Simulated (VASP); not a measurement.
# MgCd2S3 (Immm) in VASP: single point with PBE

Aim: the single point of MgCd2S3 with PBE.

All numbers are computed with VASP 6.6.1; they aren't measurements. Logs are shortened: lines on timing, memory, paths and dates and some standing lists are left out, and cuts for length are marked.

## Step 1: The cell of the first run

Symmetry: Immm, No. 71, orthorhombic system. The conventional cell has a = 5.459 Å, b = 5.711 Å, c = 9.726 Å, α = 90.00°, β = 90.00°, γ = 90.00°. Mg (site symmetry mmm) has 10 S at 2.73 to 3.74 Å and 6 Cd at 2.86 to 3.95 Å within 4.0 Å. Cd (site symmetry mmm) has 2 S at 2.41 Å and 2 Cd at 2.73 Å and 2 Mg at 2.86 Å within 3.2 Å. Within 4.0 Å of Cd (site symmetry mmm) lie 2 Cd at 2.73 Å and 10 S at 2.86 to 3.76 Å and 4 Mg at 3.95 Å. S (site symmetry mm2) has 1 Cd at 2.41 Å and 1 S at 2.45 Å within 3.2 Å. Within 3.2 Å of S (site symmetry mmm) lie 2 S at 2.45 Å and 2 Mg at 2.73 Å and 2 Cd at 2.86 Å.

The cell was generated, and may not be a known phase.

## Step 2: Single point, PBE

INCAR reads:

```
ALGO = Normal
EDIFF = 1E-6
ENCUT = 600
GGA = PE
GGA_COMPAT = F
ISIF = 2
ISMEAR = 0
LASPH = T
LCHARG = T
LELF = T
LREAL = F
LVHAR = T
LWAVE = F
NBANDS = 31
NELM = 120
PREC = Accurate
SIGMA = 0.15
```

KPOINTS reads:

```
k-points
0
Gamma
  3 3 3
```

POSCAR reads:

```
MgCd2S3
1.0
   -2.8555959992      4.8628214843      2.7294083513
    2.8555959992     -4.8628214843      2.7294083513
    2.8555959992      4.8628214843     -2.7294083513
Mg Cd S
1 2 3
Direct
    0.5000000000      0.0000000000      0.5000000000
    0.5000000000      0.5000000000      0.0000000000
    0.0000000000      0.0000000000      0.0000000000
    0.2522947305      0.5000000000      0.7522947305
    0.7477052695      0.5000000000      0.2477052695
    0.0000000000      0.5000000000      0.5000000000
```

Potentials or basis: VASP PAW PBE potentials, release 64 (Mg, Cd, S).

Run with:

```
> cat potpaw_PBE.64/Mg/POTCAR potpaw_PBE.64/Cd/POTCAR potpaw_PBE.64/S/POTCAR > POTCAR
> mpirun -np 1 vasp_std > vasp.out
```

OUTCAR:

```text
EDIFF = 1E-6
   ENCUT = 600
   GGA = PE
   ISIF = 2
   ISMEAR = 0
   LASPH = T
   LREAL = F
   NELM = 120
   PREC = Accurate

 ion  position               nearest neighbor table
   1  0.500  0.000  0.500-   6 2.73   6 2.73   2 2.86   2 2.86
   2  0.500  0.500  0.000-   4 2.41   5 2.41   3 2.73   3 2.73   1 2.86   1 2.86
   3  0.000  0.000  0.000-   2 2.73   2 2.73   6 2.86   6 2.86
   4  0.252  0.500  0.752-   2 2.41   6 2.45
   5  0.748  0.500  0.248-   2 2.41   6 2.45
   6  0.000  0.500  0.500-   4 2.45   5 2.45   1 2.73   1 2.73   3 2.86   3 2.86

  LATTYP: Found a body centered orthorhombic cell.
 ALAT       =     5.4588167026
 B/A-ratio  =     1.0462326012
 C/A-ratio  =     1.7816394099

  Lattice vectors:

 A1 = (   2.8555959992,   4.8628214843,  -2.7294083513)
 A2 = (  -2.8555959992,   4.8628214843,   2.7294083513)
 A3 = (   2.8555959992,  -4.8628214843,   2.7294083513)

Analysis of symmetry for initial positions (statically):
=====================================================================
 Subroutine PRICEL returns:
 Original cell was already a primitive cell.

 Routine SETGRP: Setting up the symmetry group for a
 body centered orthorhombic supercell.

 Subroutine GETGRP returns: Found  8 space group operations
 (whereof  8 operations were pure point group operations)
 out of a pool of  8 trial point group operations.

The static configuration has the point symmetry D_2h.

Analysis of symmetry for dynamics (positions and initial velocities):
=====================================================================
 Subroutine PRICEL returns:
 Original cell was already a primitive cell.

 Routine SETGRP: Setting up the symmetry group for a
 body centered orthorhombic supercell.

 Subroutine GETGRP returns: Found  8 space group operations
 (whereof  8 operations were pure point group operations)
 out of a pool of  8 trial point group operations.

The dynamic configuration has the point symmetry D_2h.

 Subroutine INISYM returns: Found  8 space group operations
 (whereof  8 operations are pure point group operations),
 and found     1 'primitive' translations

----------------------------------------------------------------------------------------

                                     Primitive cell

  volume of cell :     151.6050

  direct lattice vectors                    reciprocal lattice vectors
    -2.855595999  4.862821484  2.729408351     0.000000000  0.102820965  0.183189884
     2.855595999 -4.862821484  2.729408351     0.175094796  0.000000000  0.183189884
     2.855595999  4.862821484 -2.729408351     0.175094796  0.102820965  0.000000000

  length of vectors
     6.265072326  6.265072326  6.265072326     0.210073046  0.253410184  0.203052551

  position of ions in fractional coordinates (direct lattice)
     0.500000000  0.000000000  0.500000000
     0.500000000  0.500000000  0.000000000
     0.000000000  0.000000000  0.000000000
     0.252294730  0.500000000  0.752294730
     0.747705270  0.500000000  0.247705270
     0.000000000  0.500000000  0.500000000

  ion indices of the primitive-cell ions
   primitive index   ion index
                 1           1
                 2           2
                 3           3
                 4           4
                 5           5
                 6           6

----------------------------------------------------------------------------------------

 KPOINTS: k-points

Automatic generation of k-mesh.
 Grid dimensions read from file:
 generate k-points for:    3    3    3

 Generating k-lattice:

  Cartesian coordinates                     Fractional coordinates (reciprocal lattice)
     0.000000000  0.034273655  0.061063295     0.333333333 -0.000000000  0.000000000
     0.058364932  0.000000000  0.061063295    -0.000000000  0.333333333  0.000000000
     0.058364932  0.034273655  0.000000000     0.000000000  0.000000000  0.333333333

  Length of vectors
     0.070024349  0.084470061  0.067684184

  Shift w.r.t. Gamma in fractional coordinates (k-lattice)
     0.000000000  0.000000000  0.000000000

 Subroutine IBZKPT returns following result:
 ===========================================

 Found      8 irreducible k-points:

 Following reciprocal coordinates:
            Coordinates               Weight
  0.000000  0.000000  0.000000      1.000000
  0.333333 -0.000000  0.000000      4.000000
  0.000000  0.333333  0.000000      4.000000
  0.333333  0.333333  0.000000      8.000000
 -0.333333  0.333333 -0.000000      4.000000
 -0.333333  0.333333  0.333333      2.000000
  0.333333 -0.333333  0.333333      2.000000
 -0.333333 -0.333333  0.333333      2.000000
   k-points           NKPTS =      8   k-points in BZ     NKDIM =      8   number of bands    NBANDS=     31
   number of dos      NEDOS =    301   number of ions     NIONS =      6
   total plane-waves  NPLWV = 125000
   dimension x,y,z NGX =    50 NGY =   50 NGZ =   50
   dimension x,y,z NGXF=   100 NGYF=  100 NGZF=  100
   ions per type =               1   2   3
   NGX,Y,Z   is equivalent  to a cutoff of  13.27, 13.27, 13.27 a.u.
   NGXF,Y,Z  is equivalent  to a cutoff of  26.54, 26.54, 26.54 a.u.
 SYSTEM =  unknown system
   PREC   = accura    normal or accurate (medium, high low for compatibility)
   ISTART =      0    job   : 0-new  1-cont  2-samecut
   ICHARG =      2    charge: 1-file 2-atom 10-const
   ISPIN  =      1    spin polarized calculation?
   LNONCOLLINEAR =      F non collinear calculations
   LSORBIT =      F    spin-orbit coupling
   LASPH  =      T    aspherical Exc in radial PAW
   ENCUT  =  600.0 eV  44.10 Ry    6.64 a.u.  12.51 12.51 12.51*2*pi/ulx,y,z
   NELM   =    120;   NELMIN=  2; NELMDL= -5     # of ELM steps
   EDIFF  = 0.1E-05   stopping-criterion for ELM
   LREAL  =      F    real-space projection
   EDIFFG = 0.1E-04   stopping-criterion for IOM
   NSW    =      0    number of steps for IOM
   IBRION =     -1    ionic relax: 0-MD 1-quasi-New 2-CG
   NFREE  =      0    steps in history (QN), initial steepest desc. (CG)
   ISIF   =      2    stress and relaxation
   ISYM   =      2    0-nonsym 1-usesym 2-fastsym
   POTIM  = 0.5000    time-step for ionic-motion
   TEBEG  =    0.0;   TEEND  =   0.0 temperature during run
   PSTRESS=    0.0 pullay stress
   NELECT =      44.0000    total number of electrons
   NUPDOWN=      -1.0000    fix difference up-down
   EMIN   =  10.00;   EMAX   =-10.00  energy-range for DOS
   EFERMI =   0.00;   METHOD = LEGACY
   ISMEAR =     0;   SIGMA  =   0.15  broadening in eV -4-tet -1-fermi 0-gaus
   EFERMI_NEDOS =   21; number of points for ismear=-14 and -15
   IALGO  =     38    algorithm
   IMIX   =      4    mixing-type and parameters
     AMIX     =   0.40;   BMIX     =  1.00
     AMIX_MAG =   1.60;   BMIX_MAG =  1.00
  volume/ion in A,a.u.               =      25.27       170.51
  Fermi-wavevector in a.u.,A,eV,Ry     =   1.083897  2.048268 15.984558  1.174832
  Thomas-Fermi vector in A             =   2.219974
   LORBIT       =      0    0 simple, 1 ext, 2 COOP (PROOUT), +10 PAW based schemes
   GGA     = PE    functional components
   LHFCALC =     F    Hartree Fock is set to
   AEXX    =    0.0000 exact exchange contribution
   IVDW    =     0    specifies the selected vdW correction
   LEPSILON=     F    determine dielectric tensor
   LRPA    =     F    only Hartree local field effects (RPA)
 non-spin polarized calculation
 Gauss-broadening in eV      SIGMA  =   0.15
  energy-cutoff  :      600.00
  volume of cell :      151.61
 maximum number of plane-waves:      5071
 NGX is ok and might be reduce to    50

 number of electron      43.9999998 magnetization

 Free energy of the ion-electron system (eV)
  ---------------------------------------------------
  ext. energy  EPLUGINS =         0.00000000
  ---------------------------------------------------
  free energy    TOTEN  =       -14.29534988 eV

  energy without entropy =      -14.27743152  energy(sigma->0) =      -14.28639070

 E-fermi :   2.1830     XC(G=0):  -8.9272

 val. band max:        2.1065695385   @ k =   0.3333  -0.0000   0.0000
 cond. band min:       2.1852826588   @ k =  -0.3333   0.3333   0.3333
 fundamental gap:      0.0787131203
 Fermi energy:         2.1830039479

 k-point     1 :       0.0000    0.0000    0.0000
  band No.  band energies     occupation
      1     -11.8765      2.00000
      2      -9.6311      2.00000
      3      -9.4822      2.00000
      4      -7.7269      2.00000
      5      -7.1125      2.00000
      6      -7.0758      2.00000
[... 23 lines left out ...]
     30       7.2474      0.00000
     31       9.8363      0.00000

 k-point     2 :       0.3333   -0.0000    0.0000
  band No.  band energies     occupation
      1     -11.7688      2.00000
      2     -10.1325      2.00000
      3      -8.9605      2.00000
      4      -7.2784      2.00000
      5      -6.9225      2.00000
      6      -6.8700      2.00000
[... 23 lines left out ...]
     30       8.4593      0.00000
     31       8.6301      0.00000

 k-point     3 :       0.0000    0.3333    0.0000
  band No.  band energies     occupation
      1     -11.7506      2.00000
      2      -9.7729      2.00000
      3      -9.4192      2.00000
      4      -7.2735      2.00000
      5      -6.9252      2.00000
      6      -6.8688      2.00000
[... 23 lines left out ...]
     30       7.8226      0.00000
     31       8.2256      0.00000

 k-point     4 :       0.3333    0.3333    0.0000
  band No.  band energies     occupation
      1     -11.6884      2.00000
      2     -10.1738      2.00000
      3      -8.9495      2.00000
      4      -7.2742      2.00000
      5      -6.9235      2.00000
      6      -6.8742      2.00000
[... 23 lines left out ...]
     30       8.3673      0.00000
     31       8.6887      0.00000

 k-point     5 :      -0.3333    0.3333   -0.0000
  band No.  band energies     occupation
      1     -11.7422      2.00000
      2     -10.1376      2.00000
      3      -8.9303      2.00000
      4      -7.7301      2.00000
      5      -7.1274      2.00000
      6      -7.0692      2.00000
[... 23 lines left out ...]
     30       8.2565      0.00000
     31       8.5826      0.00000

 k-point     6 :      -0.3333    0.3333    0.3333
  band No.  band energies     occupation
      1     -11.7061      2.00000
      2      -9.9141      2.00000
      3      -9.4069      2.00000
      4      -7.7204      2.00000
      5      -7.1264      2.00000
      6      -7.0638      2.00000
[... 23 lines left out ...]
     30       8.3302      0.00000
     31       8.8681      0.00000

 k-point     7 :       0.3333   -0.3333    0.3333
  band No.  band energies     occupation
      1     -11.7298      2.00000
      2     -10.2255      2.00000
      3      -8.9882      2.00000
      4      -7.7241      2.00000
      5      -7.1111      2.00000
      6      -7.0645      2.00000
[... 23 lines left out ...]
     30       7.8750      0.00000
     31       8.6236      0.00000

 k-point     8 :      -0.3333   -0.3333    0.3333
  band No.  band energies     occupation
      1     -11.7332      2.00000
      2      -9.9121      2.00000
      3      -9.4217      2.00000
      4      -7.2638      2.00000
      5      -6.9209      2.00000
      6      -6.8662      2.00000
[... 23 lines left out ...]
     30       8.4557      0.00000
     31       9.0650      0.00000

------------------------ aborting loop because EDIFF is reached ----------------------------------------

  FORCE on cell =-STRESS in cart. coord.  units (eV):
  Direction    XX          YY          ZZ          XY          YZ          ZX
  --------------------------------------------------------------------------------------
  -------------------------------------------------------------------------------------
  Total        0.0029359      0.0675114      0.1356661      0.0000000      0.0000000      0.0000000
  in kB        0.0310264      0.7134674      1.4337335      0.0000000      0.0000000      0.0000000
  external PRESSURE =       0.7260758 kB  Pullay stress =       0.0000000 kB

 VOLUME and BASIS-vectors are now :
 -----------------------------------------------------------------------------
  energy-cutoff  :      600.00
  volume of cell :      151.61
      direct lattice vectors                 reciprocal lattice vectors
    -2.855595999  4.862821484  2.729408351     0.000000000  0.102820965  0.183189884
     2.855595999 -4.862821484  2.729408351     0.175094796  0.000000000  0.183189884
     2.855595999  4.862821484 -2.729408351     0.175094796  0.102820965  0.000000000

 POSITION                                       TOTAL-FORCE (eV/Angst)
 -----------------------------------------------------------------------------------
      0.00000      4.86282      0.00000        -0.000000      0.000000     -0.000000
      0.00000      0.00000      2.72941         0.000000     -0.000000     -0.000000
      0.00000      0.00000      0.00000         0.000000     -0.000000     -0.000000
      2.85560      2.45373      0.00000        -0.000000     -0.001971     -0.000000
      0.00000      2.40909      2.72941         0.000000      0.001971      0.000000
      2.85560      0.00000      0.00000         0.000000      0.000000      0.000000
 -----------------------------------------------------------------------------------
    total drift:                               -0.000000      0.000000     -0.000000

  FREE ENERGIE OF THE ION-ELECTRON SYSTEM (eV)
  ---------------------------------------------------
  free  energy   TOTEN  =       -14.2953498832 eV

  energy  without entropy=      -14.2774315243  energy(sigma->0) =      -14.28639070
```

Run time: 2.1 min. Hardware: 1 thread of Intel Xeon 8481C, shared host; peak memory 0.36 GiB.

Results:

* Free energy: -14.2953 eV
* Pressure: 0.1 GPa
* Band gap on the k mesh: zero (bands 22 and 23 overlap by 0.52 eV)

Caveat: the k points lie up to 0.44 Å⁻¹ apart, too coarse for converged energies and pressures of a metal; semilocal functionals underestimate gaps, and a narrow one can read as zero.

The gap in the log of VASP goes by the Fermi energy; the results here count the filled bands.